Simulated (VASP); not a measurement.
# LaBe2 (P-6m2) in VASP: relaxation of cell and atoms with PBE

Aim: the relaxation of cell and atoms of LaBe2 with PBE.

All numbers are computed with VASP 6.6.1; they aren't measurements. Logs are shortened: lines on timing, memory, paths and dates and some standing lists are left out, and cuts for length are marked.

## (1) The cell of the first run

The structure is hexagonal, space group P-6m2 (No. 187). The conventional cell has a = 3.760 Å, b = 3.760 Å, c = 4.087 Å, α = 90.00°, β = 90.00°, γ = 120.00°. La (site symmetry -6m2) has 6 Be at 2.45 Å within 3.2 Å. Be (site symmetry 3m) has 2 Be at 1.82 to 2.27 Å and 3 La at 2.45 Å within 2.5 Å.

The cell was generated, and may not be a known phase.

## (2) Relaxation of cell and atoms, PBE

Contents of INCAR:

```
ALGO = Normal
EDIFF = 1E-7
EDIFFG = -0.08
ENCUT = 600
GGA = PE
GGA_COMPAT = False
IBRION = 2
ISIF = 3
ISMEAR = 0
LASPH = True
LCHARG = False
LMAXMIX = 6
LREAL = False
LWAVE = False
NELM = 200
NELMIN = 4
NSW = 36
PREC = Accurate
SIGMA = 0.2
```

Contents of KPOINTS:

```
k-points
0
Gamma
  6 6 5
```

Contents of POSCAR:

```
LaBe2
1.0
    3.7599580500      0.0000000000      0.0000000000
   -1.8799790200      3.2562191900      0.0000000000
    0.0000000000      0.0000000000      4.0873259800
La Be
1 2
Direct
    0.0000000000      0.0000000000      0.0000000000
    0.3333333300      0.6666666700      0.2773633000
    0.3333333300      0.6666666700      0.7226367000
```

Potentials or basis: VASP PAW PBE potentials, release 64 (La, Be).

The run is started by

```sh
$ cat potpaw_PBE.64/La/POTCAR potpaw_PBE.64/Be/POTCAR > POTCAR
$ mpirun -np 1 vasp_std > vasp.out
```

OUTCAR:

```text
EDIFF = 1E-7
   EDIFFG = -0.08
   ENCUT = 600
   GGA = PE
   IBRION = 2
   ISIF = 3
   ISMEAR = 0
   LASPH = True
   LREAL = False
   NELM = 200
   NELMIN = 4
   NSW = 36
   PREC = Accurate

 ion  position               nearest neighbor table
   1  0.000  0.000  0.000-   2 2.45   3 2.45   2 2.45   3 2.45   2 2.45   3 2.45
   2  0.333  0.667  0.277-   3 1.82   3 2.27   1 2.45   1 2.45   1 2.45
   3  0.333  0.667  0.723-   2 1.82   2 2.27   1 2.45   1 2.45   1 2.45

  LATTYP: Found a hexagonal cell.
 ALAT       =     3.7599580500
 C/A-ratio  =     1.0870669102

  Lattice vectors:

 A1 = (   3.7599580500,   0.0000000000,   0.0000000000)
 A2 = (  -1.8799790200,   3.2562191900,   0.0000000000)
 A3 = (   0.0000000000,   0.0000000000,   4.0873259800)

Analysis of symmetry for initial positions (statically):
=====================================================================
 Subroutine PRICEL returns:
 Original cell was already a primitive cell.

 Routine SETGRP: Setting up the symmetry group for a
 hexagonal supercell.

 Subroutine GETGRP returns: Found 12 space group operations
 (whereof 12 operations were pure point group operations)
 out of a pool of 24 trial point group operations.

The static configuration has the point symmetry D_3h.

Analysis of symmetry for dynamics (positions and initial velocities):
=====================================================================
 Subroutine PRICEL returns:
 Original cell was already a primitive cell.

 Routine SETGRP: Setting up the symmetry group for a
 hexagonal supercell.

 Subroutine GETGRP returns: Found 12 space group operations
 (whereof 12 operations were pure point group operations)
 out of a pool of 24 trial point group operations.

The dynamic configuration has the point symmetry D_3h.

 Subroutine INISYM returns: Found 12 space group operations
 (whereof 12 operations are pure point group operations),
 and found     1 'primitive' translations

----------------------------------------------------------------------------------------

                                     Primitive cell

  volume of cell :      50.0421

  direct lattice vectors                    reciprocal lattice vectors
     3.759958050  0.000000000  0.000000000     0.265960414  0.153552316  0.000000000
    -1.879979020  3.256219190  0.000000000     0.000000000  0.307104633  0.000000000
     0.000000000  0.000000000  4.087325980     0.000000000  0.000000000  0.244658734

  length of vectors
     3.759958050  3.759958049  4.087325980     0.307104633  0.307104633  0.244658734

  position of ions in fractional coordinates (direct lattice)
     0.000000000  0.000000000  0.000000000
     0.333333330  0.666666670  0.277363300
     0.333333330  0.666666670  0.722636700

  ion indices of the primitive-cell ions
   primitive index   ion index
                 1           1
                 2           2
                 3           3

----------------------------------------------------------------------------------------

 KPOINTS: k-points

Automatic generation of k-mesh.
 Grid dimensions read from file:
 generate k-points for:    6    6    5

 Generating k-lattice:

  Cartesian coordinates                     Fractional coordinates (reciprocal lattice)
     0.044326736  0.025592053  0.000000000     0.166666667  0.000000000  0.000000000
     0.000000000  0.051184106  0.000000000     0.000000000  0.166666667  0.000000000
     0.000000000  0.000000000  0.048931747     0.000000000  0.000000000  0.200000000

  Length of vectors
     0.051184106  0.051184106  0.048931747

  Shift w.r.t. Gamma in fractional coordinates (k-lattice)
     0.000000000  0.000000000  0.000000000

 Subroutine IBZKPT returns following result:
 ===========================================

 Found     21 irreducible k-points:

 Following reciprocal coordinates:
            Coordinates               Weight
  0.000000  0.000000  0.000000      1.000000
  0.166667  0.000000  0.000000      6.000000
  0.333333  0.000000  0.000000      6.000000
  0.500000  0.000000  0.000000      3.000000
  0.166667  0.166667  0.000000      6.000000
  0.333333  0.166667  0.000000     12.000000
[... 13 lines left out ...]
  0.333333  0.166667  0.400000     24.000000
  0.333333  0.333333  0.400000      4.000000
   k-points           NKPTS =     21   k-points in BZ     NKDIM =     21   number of bands    NBANDS=     11
   number of dos      NEDOS =    301   number of ions     NIONS =      3
   total plane-waves  NPLWV =  32400
   dimension x,y,z NGX =    30 NGY =   30 NGZ =   36
   dimension x,y,z NGXF=    60 NGYF=   60 NGZF=   72
   ions per type =               1   2
   NGX,Y,Z   is equivalent  to a cutoff of  13.26, 13.26, 14.64 a.u.
   NGXF,Y,Z  is equivalent  to a cutoff of  26.53, 26.53, 29.28 a.u.
 SYSTEM =  unknown system
   PREC   = accura    normal or accurate (medium, high low for compatibility)
   ISTART =      0    job   : 0-new  1-cont  2-samecut
   ICHARG =      2    charge: 1-file 2-atom 10-const
   ISPIN  =      1    spin polarized calculation?
   LNONCOLLINEAR =      F non collinear calculations
   LSORBIT =      F    spin-orbit coupling
   LASPH  =      T    aspherical Exc in radial PAW
   ENCUT  =  600.0 eV  44.10 Ry    6.64 a.u.   7.51  7.51  8.16*2*pi/ulx,y,z
   NELM   =    200;   NELMIN=  4; NELMDL= -5     # of ELM steps
   EDIFF  = 0.1E-06   stopping-criterion for ELM
   LREAL  =      F    real-space projection
   EDIFFG = -.8E-01   stopping-criterion for IOM
   NSW    =     36    number of steps for IOM
   IBRION =      2    ionic relax: 0-MD 1-quasi-New 2-CG
   NFREE  =      1    steps in history (QN), initial steepest desc. (CG)
   ISIF   =      3    stress and relaxation
   ISYM   =      2    0-nonsym 1-usesym 2-fastsym
   POTIM  = 0.5000    time-step for ionic-motion
   TEBEG  =    0.0;   TEEND  =   0.0 temperature during run
   PSTRESS=    0.0 pullay stress
   NELECT =      15.0000    total number of electrons
   NUPDOWN=      -1.0000    fix difference up-down
   EMIN   =  10.00;   EMAX   =-10.00  energy-range for DOS
   EFERMI =   0.00;   METHOD = LEGACY
   ISMEAR =     0;   SIGMA  =   0.20  broadening in eV -4-tet -1-fermi 0-gaus
   EFERMI_NEDOS =   21; number of points for ismear=-14 and -15
   IALGO  =     38    algorithm
   IMIX   =      4    mixing-type and parameters
     AMIX     =   0.40;   BMIX     =  1.00
     AMIX_MAG =   1.60;   BMIX_MAG =  1.00
  volume/ion in A,a.u.               =      16.68       112.57
  Fermi-wavevector in a.u.,A,eV,Ry     =   1.095620  2.070422 16.332205  1.200383
  Thomas-Fermi vector in A             =   2.231947
   LORBIT       =      0    0 simple, 1 ext, 2 COOP (PROOUT), +10 PAW based schemes
   GGA     = PE    functional components
   LHFCALC =     F    Hartree Fock is set to
   AEXX    =    0.0000 exact exchange contribution
   IVDW    =     0    specifies the selected vdW correction
   LEPSILON=     F    determine dielectric tensor
   LRPA    =     F    only Hartree local field effects (RPA)
 conjugate gradient relaxation of ions
 non-spin polarized calculation
 Gauss-broadening in eV      SIGMA  =   0.20
  energy-cutoff  :      600.00
  volume of cell :       50.04
 maximum number of plane-waves:      1683
   NGX = 15   NGY = 15   NGZ = 17

--------------------------------------- Ionic step        1  -------------------------------------------

 number of electron      14.9999998 magnetization

 Free energy of the ion-electron system (eV)
  ---------------------------------------------------
  ext. energy  EPLUGINS =         0.00000000
  ---------------------------------------------------
  free energy    TOTEN  =        -7.52455834 eV

  energy without entropy =       -7.48848892  energy(sigma->0) =       -7.50652363

------------------------ aborting loop because EDIFF is reached ----------------------------------------

  FORCE on cell =-STRESS in cart. coord.  units (eV):
  Direction    XX          YY          ZZ          XY          YZ          ZX
  --------------------------------------------------------------------------------------
  -------------------------------------------------------------------------------------
  Total       11.7064333     11.7064333      1.8731517      0.0000000      0.0000000      0.0000000
  in kB      374.7997316    374.7997319     59.9718749      0.0000006      0.0000000      0.0000000
  external PRESSURE =     269.8571128 kB  Pullay stress =       0.0000000 kB
[... 59 lines left out ...]
  energy  without entropy=       -9.7633084314  energy(sigma->0) =       -9.79724425

--------------------------------------- Ionic step        3  -------------------------------------------

 number of electron      15.0000003 magnetization

 E-fermi :   3.3666     XC(G=0):  -8.1078

 val. band max:        3.3460862274   @ k =   0.3333   0.0000   0.4000
 cond. band min:       3.3752877742   @ k =   0.1667   0.1667   0.4000
 fundamental gap:      0.0292015468
 Fermi energy:         3.3665951308

 k-point     1 :       0.0000    0.0000    0.0000
  band No.  band energies     occupation
      1     -29.7286      2.00000
      2     -13.3605      2.00000
      3     -13.3272      2.00000
      4     -13.3272      2.00000
      5      -1.6330      2.00000
      6       2.0140      2.00000
      7       2.6707      2.00000
      8       2.6707      2.00000
      9       4.8235      0.00000
     10       4.8443      0.00000
     11       4.9070      0.00000
[... 460 lines left out ...]
  energy  without entropy=      -10.0825454380  energy(sigma->0) =      -10.12363357

--------------------------------------- Ionic step        8  -------------------------------------------

 number of electron      15.0000003 magnetization

 Free energy of the ion-electron system (eV)
  ---------------------------------------------------
  ext. energy  EPLUGINS =         0.00000000
  ---------------------------------------------------
  free energy    TOTEN  =       -10.17371783 eV

  energy without entropy =      -10.09247919  energy(sigma->0) =      -10.13309851

 E-fermi :   3.8491     XC(G=0):  -8.3818

 val. band max:        3.8111886877   @ k =   0.3333   0.1667   0.2000
 cond. band min:       3.8608378932   @ k =   0.3333   0.0000   0.2000
 fundamental gap:      0.0496492055
 Fermi energy:         3.8491031578

 k-point     1 :       0.0000    0.0000    0.0000
  band No.  band energies     occupation
      1     -28.9827      2.00000
      2     -12.6078      2.00000
      3     -12.6078      2.00000
      4     -12.5631      2.00000
      5      -1.2758      2.00000
      6       2.4419      2.00000
      7       2.9175      2.00000
      8       2.9175      2.00000
      9       5.5527      0.00000
     10       5.6412      0.00000
     11       5.6669      0.00000
[... 308 lines left out ...]
  FREE ENERGIE OF THE ION-ELECTRON SYSTEM (eV)
  ---------------------------------------------------
  free  energy   TOTEN  =       -10.1737178267 eV

  energy  without entropy=      -10.0924791889  energy(sigma->0) =      -10.13309851

 reached required accuracy - stopping structural energy minimisation
```

Wall time 3.5 min (1 thread of Intel Xeon 8481C, shared host); peak memory 0.2 GiB.

What came out:

* Free energy: -10.1737 eV
* Relaxed volume: 25.45 Å³/atom
* Relaxed cell: a = 4.713 Å, b = 4.713 Å, c = 3.969 Å, α = 90.00°, β = 90.00°, γ = 120.00°
* Space group after relaxing (to 0.1 Å): P-6m2 (No. 187)
* Energy gained by relaxing: 883.1 meV/atom
* Ionic steps: 8
* Pressure after relaxing: -0.2 GPa
* Largest force after relaxing: 0.008 eV/Å
* Band gap on the k mesh: zero (an odd number of electrons rules out a gap without spin polarisation)

Forces on the atoms (eV/Å):
```
La   0.000  0.000  0.000
Be   0.000  0.000  0.008
Be   0.000  0.000 -0.008
```

Stress tensor (GPa, compression positive):
```
-0.23  0.00  0.00
 0.00 -0.23  0.00
 0.00  0.00 -0.06
```

The path:
```tsv
step	energy change (eV)	largest force (eV/Å)	pressure (GPa)	volume (Å³)
1	0.0000	0.0334	26.99	50.04
2	-2.3066	1.3955	1.05	72.78
3	-2.3347	1.6154	-3.10	83.53
4	-2.3667	1.5455	-1.77	79.26
5	-2.6258	0.4427	-1.36	78.69
6	-2.6401	0.0066	-1.04	78.49
7	-2.6402	0.0409	-1.07	78.51
8	-2.6492	0.0077	-0.17	76.35
```

Final structure:
```cif
data_structure
_symmetry_space_group_name_H-M 'P 1'
_symmetry_Int_Tables_number 1
_cell_length_a 4.7128
_cell_length_b 4.7128
_cell_length_c 3.9693
_cell_angle_alpha 90.000
_cell_angle_beta 90.000
_cell_angle_gamma 120.000
_cell_volume 76.35
loop_
_atom_site_label
_atom_site_type_symbol
_atom_site_fract_x
_atom_site_fract_y
_atom_site_fract_z
_atom_site_occupancy
La1 La 0.00000 0.00000 0.00000 1
Be1 Be 0.33333 0.66667 0.25452 1
Be2 Be 0.33333 0.66667 0.74548 1
```

Levels at points of the mesh, in eV from the Fermi level:
```tsv
k point	band 5	band 6	band 7	band 8	band 9	band 10	band 11
(0.00, 0.00, 0.00)	-5.12	-1.41	-0.93	-0.93	1.70	1.79	1.82
(0.50, 0.00, 0.00)	-4.02	-1.58	-0.63	0.33	0.89	1.70	1.77
```

Caveat: the volume moved by over 15 % at a fixed basis, so the end points are rough; spin-orbit coupling is left out, which moves the levels of the heavy elements.

The gap in the log of VASP goes by the Fermi energy; the results here count the filled bands.